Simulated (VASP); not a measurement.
# Ti (P4/nmm) in VASP: notebook

Ti is run at these levels: LDA; tasks: single point.

All numbers are computed with VASP 6.6.1; they aren't measurements. Logs are shortened: lines on timing, memory, paths and dates and some standing lists are left out, and cuts for length are marked.

**1. The cell of the first run**

Symmetry: P4/nmm, No. 129, tetragonal system. The conventional cell has a = 2.829 Å, b = 2.829 Å, c = 11.753 Å, α = 90.00°, β = 90.00°, γ = 90.00°. Within 3.5 Å of Ti (site symmetry 4mm) lie 12 Ti at 2.66 to 2.83 Å. Within 3.8 Å of Ti (site symmetry 4mm) lie 13 Ti at 2.83 to 3.75 Å. Ti (site symmetry 4mm) has 12 Ti at 2.83 Å within 3.7 Å.

**2. Single point, LDA**

INCAR reads:

```
SYSTEM = Ti
  ALGO = Normal
  EDIFF = 1E-6
  ENCUT = 500
  GGA = CA
  GGA_COMPAT = .FALSE.
  ISIF = 2
  ISMEAR = 0
  LASPH = .TRUE.
  LCHARG = .FALSE.
  LREAL = .FALSE.
  LWAVE = .FALSE.
  NBANDS = 45
  NELM = 120
  PREC = Accurate
  SIGMA = 0.15
```

KPOINTS reads:

```
k-points
0
G
  15 15 4
  0 0 0
```

POSCAR reads:

```
Ti
1.0
   -2.0005327140     -2.0005327140      0.0000000000
    2.0005327140     -2.0005327140      0.0000000000
    0.0000000000      0.0000000000     11.7531962838
Ti
6
Direct
    0.0000000000      0.0000000000      0.9361478876
    0.5000000000      0.5000000000      0.0850888796
    0.0000000000      0.0000000000      0.2553006812
    0.5000000000      0.5000000000      0.4255124828
    0.0000000000      0.0000000000      0.5957242844
    0.5000000000      0.5000000000      0.7659360860
```

Potentials or basis: VASP PAW LDA potentials, release 64 (Ti_sv).

Run with:

```bash
$ cat potpaw_LDA.64/Ti_sv/POTCAR > POTCAR
$ mpirun -np 1 vasp_std > vasp.out
```

OUTCAR:

```text
SYSTEM = Ti
   EDIFF = 1E-6
   ENCUT = 500
   GGA = CA
   ISIF = 2
   ISMEAR = 0
   LASPH = .TRUE.
   LREAL = .FALSE.
   NELM = 120
   PREC = Accurate

 ion  position               nearest neighbor table
   1  0.000  0.000  0.936-   2 2.66   2 2.66   2 2.66   2 2.66   6 2.83   6 2.83   6 2.83   6 2.83

   2  0.500  0.500  0.085-   1 2.66   1 2.66   1 2.66   1 2.66   3 2.83   3 2.83   3 2.83   3 2.83

   3  0.000  0.000  0.255-   2 2.83   2 2.83   2 2.83   2 2.83   4 2.83   4 2.83   4 2.83   4 2.83

   4  0.500  0.500  0.426-   5 2.83   5 2.83   5 2.83   5 2.83   3 2.83   3 2.83   3 2.83   3 2.83

   5  0.000  0.000  0.596-   4 2.83   6 2.83   4 2.83   6 2.83   4 2.83   6 2.83   4 2.83   6 2.83

   6  0.500  0.500  0.766-   5 2.83   5 2.83   5 2.83   5 2.83   1 2.83   1 2.83   1 2.83   1 2.83

  LATTYP: Found a simple tetragonal cell.
 ALAT       =     2.8291804961
 C/A-ratio  =     4.1542758760

  Lattice vectors:

 A1 = (  -2.0005327140,  -2.0005327140,   0.0000000000)
 A2 = (   2.0005327140,  -2.0005327140,   0.0000000000)
 A3 = (   0.0000000000,   0.0000000000,  11.7531962838)

Analysis of symmetry for initial positions (statically):
=====================================================================
 Subroutine PRICEL returns:
 Original cell was already a primitive cell.

 Routine SETGRP: Setting up the symmetry group for a
 simple tetragonal supercell.

 Subroutine GETGRP returns: Found 16 space group operations
 (whereof  8 operations were pure point group operations)
 out of a pool of 16 trial point group operations.

The static configuration has the point symmetry C_4v.
 The point group associated with its full space group is D_4h.

Analysis of symmetry for dynamics (positions and initial velocities):
=====================================================================
 Subroutine PRICEL returns:
 Original cell was already a primitive cell.

 Routine SETGRP: Setting up the symmetry group for a
 simple tetragonal supercell.

 Subroutine GETGRP returns: Found 16 space group operations
 (whereof  8 operations were pure point group operations)
 out of a pool of 16 trial point group operations.

The dynamic configuration has the point symmetry C_4v.
 The point group associated with its full space group is D_4h.

 Subroutine INISYM returns: Found 16 space group operations
 (whereof  8 operations are pure point group operations),
 and found     1 'primitive' translations

[... 103 lines left out ...]
   LREAL  =      F    real-space projection
   EDIFFG = 0.1E-04   stopping-criterion for IOM
   NSW    =      0    number of steps for IOM
   IBRION =     -1    ionic relax: 0-MD 1-quasi-New 2-CG
   NFREE  =      0    steps in history (QN), initial steepest desc. (CG)
   ISIF   =      2    stress and relaxation
   ISYM   =      2    0-nonsym 1-usesym 2-fastsym
   POTIM  = 0.5000    time-step for ionic-motion
   TEBEG  =    0.0;   TEEND  =   0.0 temperature during run
   PSTRESS=    0.0 pullay stress
   NELECT =      72.0000    total number of electrons
   NUPDOWN=      -1.0000    fix difference up-down
   EMIN   =  10.00;   EMAX   =-10.00  energy-range for DOS
   EFERMI =   0.00;   METHOD = LEGACY
   ISMEAR =     0;   SIGMA  =   0.15  broadening in eV -4-tet -1-fermi 0-gaus
   EFERMI_NEDOS =   21; number of points for ismear=-14 and -15
   IALGO  =     38    algorithm
   IMIX   =      4    mixing-type and parameters
     AMIX     =   0.40;   BMIX     =  1.00
     AMIX_MAG =   1.60;   BMIX_MAG =  1.00
  volume/ion in A,a.u.               =      15.68       105.81
  Fermi-wavevector in a.u.,A,eV,Ry     =   1.497476  2.829819 30.510175  2.242435
  Thomas-Fermi vector in A             =   2.609359
   LORBIT       =      0    0 simple, 1 ext, 2 COOP (PROOUT), +10 PAW based schemes
   GGA     = CA    functional components
   LHFCALC =     F    Hartree Fock is set to
   AEXX    =    0.0000 exact exchange contribution
   IVDW    =     0    specifies the selected vdW correction
   LEPSILON=     F    determine dielectric tensor
   LRPA    =     F    only Hartree local field effects (RPA)
 non-spin polarized calculation
 Gauss-broadening in eV      SIGMA  =   0.15
  energy-cutoff  :      500.00
  volume of cell :       94.08
 maximum number of plane-waves:      2413
 NGX is ok and might be reduce to    24

 number of electron      71.9999986 magnetization

 Free energy of the ion-electron system (eV)
  ---------------------------------------------------
  ext. energy  EPLUGINS =         0.00000000
  ---------------------------------------------------
  free energy    TOTEN  =       -50.92044867 eV

  energy without entropy =      -50.80976567  energy(sigma->0) =      -50.86510717

 E-fermi :   9.1154     XC(G=0): -12.2782

 val. band max:        9.1119723708   @ k =   0.2000   0.0667   0.0000
 cond. band min:       9.1158050077   @ k =   0.1333   0.1333   0.0000
 fundamental gap:      0.0038326369
 Fermi energy:         9.1153834098

 k-point     1 :       0.0000    0.0000    0.0000
  band No.  band energies     occupation
      1     -46.7667      2.00000
      2     -46.6987      2.00000
      3     -46.6828      2.00000
      4     -46.5767      2.00000
      5     -46.5725      2.00000
      6     -46.3974      2.00000
[... 1141 lines left out ...]
     44      10.8302      0.00000
     45      10.9554      0.00000

 [... further k-points ...]

------------------------ aborting loop because EDIFF is reached ----------------------------------------

  FORCE on cell =-STRESS in cart. coord.  units (eV):
  Direction    XX          YY          ZZ          XY          YZ          ZX
  --------------------------------------------------------------------------------------
  -------------------------------------------------------------------------------------
  Total        1.6383469      1.6383469      1.9985806      0.0000000      0.0000000      0.0000000
  in kB       27.9022446     27.9022446     34.0372883      0.0000000      0.0000000      0.0000000
  external PRESSURE =      29.9472592 kB  Pullay stress =       0.0000000 kB

 VOLUME and BASIS-vectors are now :
 -----------------------------------------------------------------------------
  energy-cutoff  :      500.00
  volume of cell :       94.08
      direct lattice vectors                 reciprocal lattice vectors
    -2.000532714 -2.000532714  0.000000000    -0.249933428 -0.249933428  0.000000000
     2.000532714 -2.000532714  0.000000000     0.249933428 -0.249933428  0.000000000
     0.000000000  0.000000000 11.753196284     0.000000000  0.000000000  0.085083238

 POSITION                                       TOTAL-FORCE (eV/Angst)
 -----------------------------------------------------------------------------------
      0.00000      0.00000     11.00273         0.000000      0.000000     -1.061554
      0.00000     -2.00053      1.00007        -0.000000     -0.000000      1.061554
      0.00000      0.00000      3.00060         0.000000      0.000000      0.076174
      0.00000     -2.00053      5.00113        -0.000000     -0.000000     -0.008866
      0.00000      0.00000      7.00166         0.000000      0.000000      0.008866
      0.00000     -2.00053      9.00220        -0.000000     -0.000000     -0.076174
 -----------------------------------------------------------------------------------
    total drift:                               -0.000000      0.000000      0.000007

  FREE ENERGIE OF THE ION-ELECTRON SYSTEM (eV)
  ---------------------------------------------------
  free  energy   TOTEN  =       -50.9204486664 eV

  energy  without entropy=      -50.8097656700  energy(sigma->0) =      -50.86510717
```

OSZICAR:

```text
N       E                     dE             d eps       ncg     rms          rms(c)
DAV:   1     0.985865587250E+03    0.98587E+03   -0.35065E+04  9720   0.199E+03
DAV:   2     0.806085204227E+02   -0.90526E+03   -0.89048E+03  9720   0.612E+02
DAV:   3    -0.392515523037E+02   -0.11986E+03   -0.11547E+03 15046   0.187E+02
DAV:   4    -0.554007496452E+02   -0.16149E+02   -0.15863E+02 14360   0.615E+01
DAV:   5    -0.563145516624E+02   -0.91380E+00   -0.91090E+00 15436   0.128E+01    0.223E+01
DAV:   6    -0.527404982140E+02    0.35741E+01   -0.33294E+01 14088   0.437E+01    0.105E+01
DAV:   7    -0.562706564335E+02   -0.35302E+01   -0.66294E+01 14690   0.346E+01    0.179E+01
DAV:   8    -0.507876612593E+02    0.54830E+01   -0.47323E+01 13835   0.187E+01    0.372E+00
DAV:   9    -0.509447196625E+02   -0.15706E+00   -0.27081E+00 13761   0.111E+01    0.337E+00
DAV:  10    -0.509098874364E+02    0.34832E-01   -0.71924E-01 14272   0.602E+00    0.132E+00
DAV:  11    -0.509363886312E+02   -0.26501E-01   -0.15707E-01 13630   0.375E+00    0.975E-01
DAV:  12    -0.509203339110E+02    0.16055E-01   -0.70272E-02 12886   0.311E+00    0.264E-01
DAV:  13    -0.509206288748E+02   -0.29496E-03   -0.96677E-03 14032   0.794E-01    0.137E-01
DAV:  14    -0.509205004710E+02    0.12840E-03   -0.11044E-03 13298   0.298E-01    0.128E-01
DAV:  15    -0.509204401518E+02    0.60319E-04   -0.76348E-04 12512   0.285E-01    0.388E-02
DAV:  16    -0.509204486419E+02   -0.84901E-05   -0.95592E-05 13241   0.841E-02    0.135E-02
DAV:  17    -0.509204486664E+02   -0.24502E-07   -0.74167E-06 13232   0.213E-02
   1 F= -.50920449E+02 E0= -.50865107E+02  d E =-.110683E+00
```

Run time: 10 min. Hardware: 1 thread of Oxide Virtual Turin-like, shared host; peak memory 0.35 GiB.

Results:

- Free energy: -50.9204 eV
- Pressure: 3.0 GPa
- Largest force: 1.062 eV/Å
- Band gap on the k mesh: zero (bands 36 and 37 overlap by 1.39 eV)

Forces on the atoms (eV/Å):
```
Ti   0.000  0.000 -1.062
Ti   0.000  0.000  1.062
Ti   0.000  0.000  0.076
Ti   0.000  0.000 -0.009
Ti   0.000  0.000  0.009
Ti   0.000  0.000 -0.076
```

Stress tensor (GPa, compression positive):
```
2.79 0.00 0.00
0.00 2.79 0.00
0.00 0.00 3.40
```

Caveat: forces of over 1 eV/Å act on the atoms, so gaps and moduli don't describe the material at rest.

**3. Single point, LDA**

This run uses another cell than the first one, of 16.55 Å³/atom.

INCAR reads:

```
ALGO = Normal ; EDIFF = 1E-6
ENCUT = 500 ; GGA_COMPAT = F
ISIF = 2 ; ISMEAR = 0
LASPH = T ; LCHARG = F
LREAL = F ; LWAVE = F
NBANDS = 45 ; NELM = 120
PREC = Accurate ; SIGMA = 0.15
```

KPOINTS reads:

```
k-points
0
Gamma
  15 15 4
```

POSCAR reads:

```
Ti
1.0
   -2.0005327140     -2.0005327140      0.0000000000
    2.0005327140     -2.0005327140      0.0000000000
    0.0000000000      0.0000000000     12.4031962838
Ti
6
Direct
    0.0000000000      0.0000000000      0.8870882651
    0.5000000000      0.5000000000      0.0806297249
    0.0000000000      0.0000000000      0.2419214329
    0.5000000000      0.5000000000      0.4032131410
    0.0000000000      0.0000000000      0.5645048490
    0.5000000000      0.5000000000      0.7257965571
```

Potentials or basis: VASP PAW LDA potentials, release 64 (Ti_sv).

Run with:

```bash
$ cat potpaw_LDA.64/Ti_sv/POTCAR > POTCAR
$ mpirun -np 1 vasp_std > vasp.out
```

OUTCAR:

```text
EDIFF = 1E-6
   ENCUT = 500
   ISIF = 2
   ISMEAR = 0
   LASPH = T
   LREAL = F
   NELM = 120
   PREC = Accurate

 ion  position               nearest neighbor table
   1  0.000  0.000  0.887-   6 2.83   6 2.83   6 2.83   6 2.83
   2  0.500  0.500  0.081-   3 2.83   3 2.83   3 2.83   3 2.83
   3  0.000  0.000  0.242-   2 2.83   2 2.83   2 2.83   2 2.83   4 2.83   4 2.83   4 2.83   4 2.83

   4  0.500  0.500  0.403-   5 2.83   5 2.83   5 2.83   5 2.83   3 2.83   3 2.83   3 2.83   3 2.83

   5  0.000  0.000  0.565-   4 2.83   4 2.83   4 2.83   4 2.83   6 2.83   6 2.83   6 2.83   6 2.83

   6  0.500  0.500  0.726-   1 2.83   1 2.83   1 2.83   1 2.83   5 2.83   5 2.83   5 2.83   5 2.83

  LATTYP: Found a simple tetragonal cell.
 ALAT       =     2.8291804961
 C/A-ratio  =     4.3840243847

  Lattice vectors:

 A1 = (  -2.0005327140,  -2.0005327140,   0.0000000000)
 A2 = (   2.0005327140,  -2.0005327140,   0.0000000000)
 A3 = (   0.0000000000,   0.0000000000,  12.4031962838)

Analysis of symmetry for initial positions (statically):
=====================================================================
 Subroutine PRICEL returns:
 Original cell was already a primitive cell.

 Routine SETGRP: Setting up the symmetry group for a
 simple tetragonal supercell.

 Subroutine GETGRP returns: Found 16 space group operations
 (whereof  8 operations were pure point group operations)
 out of a pool of 16 trial point group operations.

The static configuration has the point symmetry C_4v.
 The point group associated with its full space group is D_4h.

Analysis of symmetry for dynamics (positions and initial velocities):
=====================================================================
 Subroutine PRICEL returns:
 Original cell was already a primitive cell.

[... 136 lines left out ...]
     AMIX_MAG =   1.60;   BMIX_MAG =  1.00
  volume/ion in A,a.u.               =      16.55       111.66
  Fermi-wavevector in a.u.,A,eV,Ry     =   1.470847  2.779497 29.434700  2.163389
  Thomas-Fermi vector in A             =   2.586054
   LORBIT       =      0    0 simple, 1 ext, 2 COOP (PROOUT), +10 PAW based schemes
   GGA     = CA    functional components
   LHFCALC =     F    Hartree Fock is set to
   AEXX    =    0.0000 exact exchange contribution
   IVDW    =     0    specifies the selected vdW correction
   LEPSILON=     F    determine dielectric tensor
   LRPA    =     F    only Hartree local field effects (RPA)
 non-spin polarized calculation
 Gauss-broadening in eV      SIGMA  =   0.15
  energy-cutoff  :      500.00
  volume of cell :       99.28
 maximum number of plane-waves:      2544
 NGX is ok and might be reduce to    24

 number of electron      71.9999966 magnetization

 Free energy of the ion-electron system (eV)
  ---------------------------------------------------
  ext. energy  EPLUGINS =         0.00000000
  ---------------------------------------------------
  free energy    TOTEN  =       -50.91594140 eV

  energy without entropy =      -50.80456518  energy(sigma->0) =      -50.86025329

 E-fermi :   8.4954     XC(G=0): -12.0080

 val. band max:        8.4934071411   @ k =   0.2000   0.0000   0.0000
 cond. band min:       8.4978406753   @ k =   0.2000   0.0000   0.2500
 fundamental gap:      0.0044335342
 Fermi energy:         8.4954057511

 k-point     1 :       0.0000    0.0000    0.0000
  band No.  band energies     occupation
      1     -47.4732      2.00000
      2     -47.4412      2.00000
      3     -47.3671      2.00000
      4     -47.3016      2.00000
      5     -47.2377      2.00000
      6     -47.1808      2.00000
[... 1141 lines left out ...]
     44      10.0318      0.00000
     45      10.2485      0.00000

 [... further k-points ...]

------------------------ aborting loop because EDIFF is reached ----------------------------------------

  FORCE on cell =-STRESS in cart. coord.  units (eV):
  Direction    XX          YY          ZZ          XY          YZ          ZX
  --------------------------------------------------------------------------------------
  -------------------------------------------------------------------------------------
  Total       -2.1326384     -2.1326384     -1.4871623      0.0000000      0.0000000      0.0000000
  in kB      -34.4169898    -34.4169898    -24.0001532      0.0000000      0.0000000      0.0000000
  external PRESSURE =     -30.9447109 kB  Pullay stress =       0.0000000 kB

 VOLUME and BASIS-vectors are now :
 -----------------------------------------------------------------------------
  energy-cutoff  :      500.00
  volume of cell :       99.28
      direct lattice vectors                 reciprocal lattice vectors
    -2.000532714 -2.000532714  0.000000000    -0.249933428 -0.249933428  0.000000000
     2.000532714 -2.000532714  0.000000000     0.249933428 -0.249933428  0.000000000
     0.000000000  0.000000000 12.403196284     0.000000000  0.000000000  0.080624379

 POSITION                                       TOTAL-FORCE (eV/Angst)
 -----------------------------------------------------------------------------------
      0.00000      0.00000     11.00273        -0.000000     -0.000000      0.282335
      0.00000     -2.00053      1.00007         0.000000      0.000000     -0.282335
      0.00000      0.00000      3.00060         0.000000      0.000000     -0.139320
      0.00000     -2.00053      5.00113         0.000000      0.000000     -0.019032
      0.00000      0.00000      7.00166        -0.000000     -0.000000      0.019032
      0.00000     -2.00053      9.00220        -0.000000     -0.000000      0.139320
 -----------------------------------------------------------------------------------
    total drift:                               -0.000000      0.000000     -0.000126

  FREE ENERGIE OF THE ION-ELECTRON SYSTEM (eV)
  ---------------------------------------------------
  free  energy   TOTEN  =       -50.9159413976 eV

  energy  without entropy=      -50.8045651841  energy(sigma->0) =      -50.86025329
```

It took 16 min on 1 thread of Oxide Virtual Turin-like, shared host; peak memory 0.36 GiB.

Results:

| Property | Result |
| --- | --- |
| Free energy | -50.9159 eV |
| Pressure | -3.1 GPa |
| Largest force | 0.282 eV/Å |
| Band gap on the k mesh | zero (bands 36 and 37 overlap by 0.83 eV) |

Forces on the atoms (eV/Å):
```
Ti   0.000  0.000  0.282
Ti   0.000  0.000 -0.282
Ti   0.000  0.000 -0.139
Ti   0.000  0.000 -0.019
Ti   0.000  0.000  0.019
Ti   0.000  0.000  0.139
```

Levels at points of the mesh, in eV from the Fermi level:
| k point | band 32 | band 33 | band 34 | band 35 | band 36 | band 37 | band 38 | band 39 | band 40 | band 41 |
| --- | --- | --- | --- | --- | --- | --- | --- | --- | --- | --- |
| (0.00, 0.00, 0.00) | -1.44 | -1.17 | -0.20 | 0.11 | 0.41 | 0.77 | 0.95 | 0.95 | 1.41 | 1.44 |
| (0.00, 0.00, 0.50) | -1.62 | -0.86 | -0.56 | 0.39 | 0.42 | 0.67 | 1.03 | 1.03 | 1.19 | 1.19 |

Caveat: the cell stands under tension.
